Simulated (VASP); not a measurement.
# Se (P3_221) in VASP: single point with r2SCAN+D3(BJ)

Aim: the single point of Se with r2SCAN+D3(BJ).

All numbers are computed with VASP 6.6.1; they aren't measurements. Logs are shortened: lines on timing, memory, paths and dates and some standing lists are left out, and cuts for length are marked.

### 1 The cell of the first run

The structure is trigonal, space group P3_221 (No. 154). The conventional cell has a = 4.355 Å, b = 4.355 Å, c = 4.949 Å, α = 90.00°, β = 90.00°, γ = 120.00°. Within 3.1 Å of Se (site symmetry 2) lie 2 Se at 2.32 Å.

### 2 Single point, r2SCAN+D3(BJ)

Input file POSCAR:

```
Se
1.0
    4.3552000000      0.0000000000      0.0000000000
   -2.1776000000      3.7717000000      0.0000000000
    0.0000000000      0.0000000000      4.9494000000
Se
3
Direct
    0.2170000000      0.0000000000      0.1666666667
    0.0000000000      0.2170000000      0.8333333333
    0.7830000000      0.7830000000      0.5000000000
```

Input file INCAR.step1:

```
ALGO = Normal ; EDIFF = 1E-5
ENCUT = 550 ; GGA = PE
GGA_COMPAT = F ; ISMEAR = 0
LASPH = T ; LCHARG = F
LREAL = F ; LWAVE = T
NBANDS = 16 ; NELM = 120
PREC = Accurate ; SIGMA = 0.01
```

Input file INCAR.step2:

```
ALGO = Normal ; EDIFF = 1E-6
ENCUT = 550 ; GGA_COMPAT = F
ISIF = 2 ; ISMEAR = 0
ISTART = 1 ; IVDW = 12
LASPH = T ; LCHARG = F
LMIXTAU = T ; LREAL = F
LWAVE = F ; METAGGA = R2SCAN
NBANDS = 16 ; NELM = 120
PREC = Accurate ; SIGMA = 0.01
VDW_A1 = 0.49484001 ; VDW_A2 = 5.73083694
VDW_S6 = 1.0 ; VDW_S8 = 0.78981345
```

Input file KPOINTS:

```
k-points
0
Gamma
  4 4 3
```

Potentials or basis: VASP PAW PBE potentials, release 64 (Se).

Run with:

```console
$ cat potpaw_PBE.64/Se/POTCAR > POTCAR
$ cp INCAR.step1 INCAR
$ mpirun -np 1 vasp_std > vasp.out
$ cp INCAR.step2 INCAR
$ mpirun -np 1 vasp_std > vasp.out
```

OUTCAR:

```text
EDIFF = 1E-6
   ENCUT = 550
   ISIF = 2
   ISMEAR = 0
   ISTART = 1
   IVDW = 12
   LASPH = T
   LREAL = F
   METAGGA = R2SCAN
   NELM = 120
   PREC = Accurate
 IVDW          = 12

 ion  position               nearest neighbor table
   1  0.217  0.000  0.167-   3 2.32   2 2.32
   2  0.000  0.217  0.833-   3 2.32   1 2.32
   3  0.783  0.783  0.500-   2 2.32   1 2.32

  LATTYP: Found a hexagonal cell.
 ALAT       =     4.3552000000
 C/A-ratio  =     1.1364346069

  Lattice vectors:

 A1 = (   4.3552000000,   0.0000000000,   0.0000000000)
 A2 = (  -2.1776000000,   3.7717000000,   0.0000000000)
 A3 = (   0.0000000000,   0.0000000000,   4.9494000000)

Analysis of symmetry for initial positions (statically):
=====================================================================
 Subroutine PRICEL returns:
 Original cell was already a primitive cell.

 Routine SETGRP: Setting up the symmetry group for a
 hexagonal supercell.

 Subroutine GETGRP returns: Found  6 space group operations
 (whereof  2 operations were pure point group operations)
 out of a pool of 24 trial point group operations.

The static configuration has the point symmetry C_2 .
 The point group associated with its full space group is D_3 .

Analysis of symmetry for dynamics (positions and initial velocities):
=====================================================================
 Subroutine PRICEL returns:
 Original cell was already a primitive cell.

 Routine SETGRP: Setting up the symmetry group for a
 hexagonal supercell.

 Subroutine GETGRP returns: Found  6 space group operations
 (whereof  2 operations were pure point group operations)
 out of a pool of 24 trial point group operations.

The dynamic configuration has the point symmetry C_2 .
 The point group associated with its full space group is D_3 .

 Subroutine INISYM returns: Found  6 space group operations
 (whereof  2 operations are pure point group operations),
 and found     1 'primitive' translations

----------------------------------------------------------------------------------------

                                     Primitive cell

  volume of cell :      81.3014

  direct lattice vectors                    reciprocal lattice vectors
     4.355200000  0.000000000  0.000000000     0.229610580  0.132566217  0.000000000
    -2.177600000  3.771700000  0.000000000     0.000000000  0.265132434  0.000000000
     0.000000000  0.000000000  4.949400000     0.000000000  0.000000000  0.202044692

  length of vectors
     4.355200000  4.355188015  4.949400000     0.265131704  0.265132434  0.202044692

  position of ions in fractional coordinates (direct lattice)
     0.217000000  0.000000000  0.166666667
     1.000000000  0.217000000  0.833333333
     0.783000000  0.783000000  0.500000000

  ion indices of the primitive-cell ions
   primitive index   ion index
                 1           1
                 2           2
                 3           3

----------------------------------------------------------------------------------------

 KPOINTS: k-points

Automatic generation of k-mesh.
 Grid dimensions read from file:
 generate k-points for:    4    4    3

 Generating k-lattice:

  Cartesian coordinates                     Fractional coordinates (reciprocal lattice)
     0.057402645  0.033141554  0.000000000     0.250000000 -0.000000000  0.000000000
     0.000000000  0.066283108  0.000000000     0.000000000  0.250000000  0.000000000
     0.000000000  0.000000000  0.067348231     0.000000000  0.000000000  0.333333333

  Length of vectors
     0.066282926  0.066283108  0.067348231

  Shift w.r.t. Gamma in fractional coordinates (k-lattice)
     0.000000000  0.000000000  0.000000000

 Subroutine IBZKPT returns following result:
 ===========================================

 Found      9 irreducible k-points:

 Following reciprocal coordinates:
            Coordinates               Weight
  0.000000  0.000000  0.000000      1.000000
  0.250000  0.000000  0.000000      6.000000
  0.500000  0.000000  0.000000      3.000000
  0.250000  0.250000  0.000000      6.000000
  0.000000  0.000000  0.333333      2.000000
  0.250000  0.000000  0.333333      6.000000
  0.000000  0.250000  0.333333      6.000000
  0.500000  0.000000  0.333333      6.000000
  0.250000  0.250000  0.333333     12.000000
   k-points           NKPTS =      9   k-points in BZ     NKDIM =      9   number of bands    NBANDS=     16
   number of dos      NEDOS =    301   number of ions     NIONS =      3
   total plane-waves  NPLWV =  51840
   dimension x,y,z NGX =    36 NGY =   36 NGZ =   40
   dimension x,y,z NGXF=    72 NGYF=   72 NGZF=   80
   ions per type =               3
   NGX,Y,Z   is equivalent  to a cutoff of  13.74, 13.74, 13.44 a.u.
   NGXF,Y,Z  is equivalent  to a cutoff of  27.48, 27.48, 26.87 a.u.
 SYSTEM =  unknown system
   PREC   = accura    normal or accurate (medium, high low for compatibility)
   ISTART =      1    job   : 0-new  1-cont  2-samecut
   ICHARG =      0    charge: 1-file 2-atom 10-const
   ISPIN  =      1    spin polarized calculation?
   LNONCOLLINEAR =      F non collinear calculations
   LSORBIT =      F    spin-orbit coupling
   LASPH  =      T    aspherical Exc in radial PAW
   ENCUT  =  550.0 eV  40.42 Ry    6.36 a.u.   8.33  8.33  9.46*2*pi/ulx,y,z
   NELM   =    120;   NELMIN=  2; NELMDL=  0     # of ELM steps
   EDIFF  = 0.1E-05   stopping-criterion for ELM
   LREAL  =      F    real-space projection
   EDIFFG = 0.1E-04   stopping-criterion for IOM
   NSW    =      0    number of steps for IOM
   IBRION =     -1    ionic relax: 0-MD 1-quasi-New 2-CG
   NFREE  =      0    steps in history (QN), initial steepest desc. (CG)
   ISIF   =      2    stress and relaxation
   ISYM   =      2    0-nonsym 1-usesym 2-fastsym
   POTIM  = 0.5000    time-step for ionic-motion
   TEBEG  =    0.0;   TEEND  =   0.0 temperature during run
   PSTRESS=    0.0 pullay stress
   NELECT =      18.0000    total number of electrons
   NUPDOWN=      -1.0000    fix difference up-down
   EMIN   =  10.00;   EMAX   =-10.00  energy-range for DOS
   EFERMI =   0.00;   METHOD = LEGACY
   ISMEAR =     0;   SIGMA  =   0.01  broadening in eV -4-tet -1-fermi 0-gaus
   EFERMI_NEDOS =   21; number of points for ismear=-14 and -15
   IALGO  =     38    algorithm
   IMIX   =      4    mixing-type and parameters
     AMIX     =   0.40;   BMIX     =  1.00
     AMIX_MAG =   1.60;   BMIX_MAG =  1.00
  volume/ion in A,a.u.               =      27.10       182.88
  Fermi-wavevector in a.u.,A,eV,Ry     =   0.990375  1.871538 13.345178  0.980843
  Thomas-Fermi vector in A             =   2.122041
   LORBIT       =      0    0 simple, 1 ext, 2 COOP (PROOUT), +10 PAW based schemes
   METAGGA = R2SCAN    functional components
   LHFCALC =     F    Hartree Fock is set to
   AEXX    =    0.0000 exact exchange contribution
   IVDW    =    12    specifies the selected vdW correction
   LEPSILON=     F    determine dielectric tensor
   LRPA    =     F    only Hartree local field effects (RPA)
 non-spin polarized calculation
 Gauss-broadening in eV      SIGMA  =   0.01
  energy-cutoff  :      550.00
  volume of cell :       81.30
 maximum number of plane-waves:      2413
 NGX is ok and might be reduce to    36

 number of electron      18.0000000 magnetization

 Free energy of the ion-electron system (eV)
  ---------------------------------------------------
  ext. energy  EPLUGINS =         0.00000000
  ---------------------------------------------------
  free energy    TOTEN  =       -42.86304839 eV

  energy without entropy =      -42.86304839  energy(sigma->0) =      -42.86304839

 E-fermi :   2.2585     XC(G=0):  -9.2683

 val. band max:        2.1552117652   @ k =   0.2500   0.2500   0.3333
 cond. band min:       4.1257551706   @ k =   0.0000   0.0000   0.3333
 fundamental gap:      1.9705434054
 Fermi energy:         2.2585142447

 k-point     1 :       0.0000    0.0000    0.0000
  band No.  band energies     occupation
      1     -14.3194      2.00000
      2      -9.7721      2.00000
      3      -9.7721      2.00000
      4      -1.6567      2.00000
      5      -1.6567      2.00000
      6      -1.4227      2.00000
      7       0.1915      2.00000
      8       0.1915      2.00000
      9       2.0267      2.00000
     10       4.8039      0.00000
     11       4.8039      0.00000
     12       5.1853      0.00000
     13       9.1176      0.00000
     14       9.3228      0.00000
     15       9.3228      0.00000
     16      11.3735      0.00000

 k-point     2 :       0.2500    0.0000    0.0000
  band No.  band energies     occupation
      1     -14.1134      2.00000
      2      -9.9660      2.00000
      3      -9.7399      2.00000
      4      -2.7130      2.00000
      5      -2.1849      2.00000
      6      -1.2338      2.00000
      7       0.1654      2.00000
      8       0.6006      2.00000
      9       1.6029      2.00000
     10       4.8031      0.00000
     11       4.9877      0.00000
     12       5.8435      0.00000
     13       8.9220      0.00000
     14       9.1356      0.00000
     15      10.9712      0.00000
     16      11.7772      0.00000

 k-point     3 :       0.5000    0.0000    0.0000
  band No.  band energies     occupation
      1     -13.8733      2.00000
      2     -10.2233      2.00000
      3      -9.7065      2.00000
      4      -3.0952      2.00000
      5      -2.5330      2.00000
      6      -1.0879      2.00000
      7      -0.5475      2.00000
      8       0.4494      2.00000
      9       1.3691      2.00000
     10       4.8250      0.00000
     11       5.3712      0.00000
     12       7.1000      0.00000
     13       8.2864      0.00000
     14      10.6010      0.00000
     15      12.7374      0.00000
     16      12.8167      0.00000

 k-point     4 :       0.2500    0.2500    0.0000
  band No.  band energies     occupation
      1     -13.8764      2.00000
      2     -10.0902      2.00000
      3      -9.8474      2.00000
      4      -2.9452      2.00000
      5      -2.7537      2.00000
      6      -0.8586      2.00000
      7      -0.3064      2.00000
      8       0.1464      2.00000
      9       0.9917      2.00000
     10       5.3573      0.00000
     11       5.9242      0.00000
     12       6.4848      0.00000
     13       8.7464      0.00000
     14       9.9718      0.00000
     15      11.8202      0.00000
     16      12.4823      0.00000

 k-point     5 :       0.0000    0.0000    0.3333
  band No.  band energies     occupation
      1     -13.7518      2.00000
      2     -12.1300      2.00000
      3      -7.5312      2.00000
      4      -2.6946      2.00000
      5      -1.2313      2.00000
      6      -1.2229      2.00000
      7       0.5621      2.00000
      8       0.9027      2.00000
      9       1.3200      2.00000
     10       4.1258      0.00000
     11       4.2343      0.00000
     12       4.4953      0.00000
     13       9.4327      0.00000
     14      10.1181      0.00000
     15      10.7559      0.00000
     16      11.1254      0.00000

 k-point     6 :       0.2500    0.0000    0.3333
  band No.  band energies     occupation
      1     -13.5610      2.00000
      2     -12.0159      2.00000
      3      -7.9708      2.00000
      4      -3.1596      2.00000
      5      -2.2821      2.00000
      6      -1.2774      2.00000
      7       0.6510      2.00000
      8       0.8242      2.00000
      9       1.8752      2.00000
     10       4.2630      0.00000
     11       4.8433      0.00000
     12       5.3554      0.00000
     13       9.0428      0.00000
     14      10.3268      0.00000
     15      10.3489      0.00000
     16      11.3633      0.00000

 k-point     7 :       0.0000    0.2500    0.3333
  band No.  band energies     occupation
      1     -13.5641      2.00000
      2     -12.0058      2.00000
      3      -8.0068      2.00000
      4      -3.0783      2.00000
      5      -2.1334      2.00000
      6      -1.2326      2.00000
      7       0.3458      2.00000
      8       0.7098      2.00000
      9       1.5990      2.00000
     10       4.5081      0.00000
     11       5.0366      0.00000
     12       5.7222      0.00000
     13       9.3271      0.00000
     14       9.9964      0.00000
     15      10.5644      0.00000
     16      11.1742      0.00000

 k-point     8 :       0.5000    0.0000    0.3333
  band No.  band energies     occupation
      1     -13.3459      2.00000
      2     -11.8864      2.00000
      3      -8.4535      2.00000
      4      -3.5755      2.00000
      5      -2.6731      2.00000
      6      -1.5798      2.00000
      7       0.5180      2.00000
      8       0.6651      2.00000
      9       2.0559      2.00000
     10       4.5284      0.00000
     11       5.5316      0.00000
     12       6.2109      0.00000
     13       9.2325      0.00000
     14      10.7494      0.00000
     15      12.1692      0.00000
     16      12.3038      0.00000

 k-point     9 :       0.2500    0.2500    0.3333
  band No.  band energies     occupation
      1     -13.3473      2.00000
      2     -11.8872      2.00000
      3      -8.4333      2.00000
      4      -3.4563      2.00000
      5      -2.8968      2.00000
      6      -1.7512      2.00000
      7       0.3170      2.00000
      8       1.3330      2.00000
      9       2.1552      2.00000
     10       4.4265      0.00000
     11       5.5891      0.00000
     12       6.0993      0.00000
     13       9.2256      0.00000
     14      10.2774      0.00000
     15      11.3082      0.00000
     16      11.9210      0.00000

------------------------ aborting loop because EDIFF is reached ----------------------------------------

 Edisp (eV)   -0.45460

 E8    (eV) :    -0.1444

  FORCE on cell =-STRESS in cart. coord.  units (eV):
  Direction    XX          YY          ZZ          XY          YZ          ZX
  --------------------------------------------------------------------------------------
  -------------------------------------------------------------------------------------
  Total       1.34710     1.34709     2.07051     0.00000    -0.00000     0.00000
  in kB      26.54686    26.54666    40.80274     0.00000    -0.00000     0.00000
  external pressure =       31.30 kB  Pullay stress =        0.00 kB

 VOLUME and BASIS-vectors are now :
 -----------------------------------------------------------------------------
  energy-cutoff  :      550.00
  volume of cell :       81.30
      direct lattice vectors                 reciprocal lattice vectors
     4.355200000  0.000000000  0.000000000     0.229610580  0.132566217  0.000000000
    -2.177600000  3.771700000  0.000000000     0.000000000  0.265132434  0.000000000
     0.000000000  0.000000000  4.949400000     0.000000000  0.000000000  0.202044692

 POSITION                                       TOTAL-FORCE (eV/Angst)
 -----------------------------------------------------------------------------------
      0.94508      0.00000      0.82490         0.786348     -0.000000      0.000000
     -0.47254      0.81846      4.12450        -0.393174      0.680995      0.000000
      1.70506      2.95324      2.47470        -0.393174     -0.680995     -0.000000
 -----------------------------------------------------------------------------------
    total drift:                                0.000004      0.000000     -0.000000

  FREE ENERGIE OF THE ION-ELECTRON SYSTEM (eV)
  ---------------------------------------------------
  free  energy   TOTEN  =       -43.3176525158 eV

  energy  without entropy=      -43.3176525158  energy(sigma->0) =      -43.31765252
```

It took 91 s on 1 thread of Intel Xeon 8481C, shared host; peak memory 0.23 GiB.

Results:

* Free energy: -43.3177 eV
* Pressure: 3.1 GPa
* Largest force: 0.786 eV/Å
* Band gap on the k mesh: 1.97 eV (least direct gap 2.27 eV)
* Dispersion energy per atom: -0.152 eV

Forces in eV/Å, atoms in the order of the input:
```
Se   0.786  0.000  0.000
Se  -0.393  0.681  0.000
Se  -0.393 -0.681  0.000
```

Levels at points of the mesh, in eV from the valence-band top:
```csv
k point,band 7,band 8,band 9,band 10,band 11,band 12
"(0.00, 0.00, 0.00)",-1.96,-1.96,-0.13,2.65,2.65,3.03
"(0.50, 0.00, 0.00)",-2.70,-1.71,-0.79,2.67,3.22,4.94
```

Caveat: the k points lie up to 0.42 Å⁻¹ apart; the PAW data sets were made with another functional, which shifts forces and pressure a little. r2SCAN opens gaps a little over a GGA but as a rule still falls short of measured ones.
